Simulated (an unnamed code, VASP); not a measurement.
Ga3Sb2P: VASP beside the unnamed code

```
CELL_PARAMETERS angstrom
-2.08850 6.25817 2.94632
2.08850 -6.25817 2.94632
2.08850 6.25817 -2.94632
ATOMIC_POSITIONS crystal
P 0.00130 0.00130 0.00000
Ga 0.21811 0.71811 0.50000
Ga 0.61323 0.76648 0.84675
Ga 0.91974 0.76648 0.15325
Sb 0.33370 0.99881 0.33489
Sb 0.66392 0.99881 0.66511
```

Alike in both runs: task single point; functional PBE; k mesh 8 × 8 × 8; occupations fermi-dirac, width 0.02 eV; no spin polarisation.

|  | VASP | unnamed code |
| --- | --- | --- |
| version | VASP 6.6.1 | unnamed code |
| potentials or method | VASP PAW PBE potentials, release 64 (P, Ga_d, Sb_d_GW) | plane waves, PAW |
| plane-wave cutoff (eV) | 500 | 420 |
| valence electrons in the cell | 74 | 74 |

|  | VASP | unnamed code | unnamed code less VASP |
| --- | --- | --- | --- |
| pressure (GPa) | 2.1 | 2.1 | -0.01 |
| rms of the force components (eV/Å) | 0.023 | 0.023 | 0.0000 |

The functional is the same, so the differences come from potentials, cutoffs and numerics.

Spin-orbit coupling is off throughout.

Cost of the runs:

|  | VASP | unnamed code |
| --- | --- | --- |
| wall time | not given | 35 s |
| run on | 1 core | 4 threads |
| processor | Intel Xeon Platinum 8259CL (Skylake/Cascade Lake) | Arm Neoverse V1 |
| launch command | `mpirun -np 1 vasp_std > vasp.out` | `dft run input.yaml --threads 4 --pin off --max-ram 6451MiB --backend cpu --events-out ev --progress --plain --runs-dir out` |

Each time is that of a single run on a shared host, so it is rough. A run may also have computed things that aren't shown. The unnamed code was a development build.
